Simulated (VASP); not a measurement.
Crystal: ZrO2.

```xyz
6
Lattice="3.6666 0.0000 0.0000 0.0000 3.6666 0.0000 0.0000 0.0000 5.2785" Properties=species:S:1:pos:R:3 pbc="T T T"
Zr    0.0000    0.0000    0.0000
Zr    1.8333    1.8333    2.6393
O     0.0000    1.8333    1.0620
O     0.0000    1.8333    3.7013
O     1.8333    0.0000    1.5773
O     1.8333    0.0000    4.2165
```

- Program: VASP 6.6.1
- Task: relaxation of the atoms
- Functional: PBE
- Potentials or basis: VASP PAW PBE potentials, release 64 (Zr_sv, O)
- Cutoff: 520 eV
- k mesh: 8 × 8 × 6
- Occupations: fermi-dirac, width 0.02 eV
- Spin: no spin polarisation

At the start: pressure -7.1 GPa; volume 11.83 Å³/atom.

How do energy, volume and symmetry change on relaxing?

Over 4 steps the energy falls by 5.2 meV/atom at a fixed cell; space group P4_2/nmc (No. 137, to 0.1 Å) before and after.

Step by step:
```csv
step,energy change (eV),largest force (eV/Å),pressure (GPa)
1,0.0000,0.2491,-7.11
2,-0.0110,0.2064,-6.64
3,-0.0300,0.0512,-5.04
4,-0.0310,0.0084,-4.48
```

Final structure:
```xyz
6
Lattice="3.6666 0.0000 0.0000 0.0000 3.6666 0.0000 0.0000 0.0000 5.2785" Properties=species:S:1:pos:R:3 pbc="T T T"
Zr    0.0000    0.0000    0.0000
Zr    1.8333    1.8333    2.6393
O     0.0000    1.8333    1.0020
O     3.6666    1.8333    3.6413
O     1.8333    0.0000    1.6372
O     1.8333    0.0000    4.2765
```

The PBE relaxation behind this (6 atoms in its input) took 5.4 min (wall time) on one MPI rank of AMD EPYC 9755. The command was `mpirun -np 1 vasp_std > vasp.out`. The host was shared with other jobs.
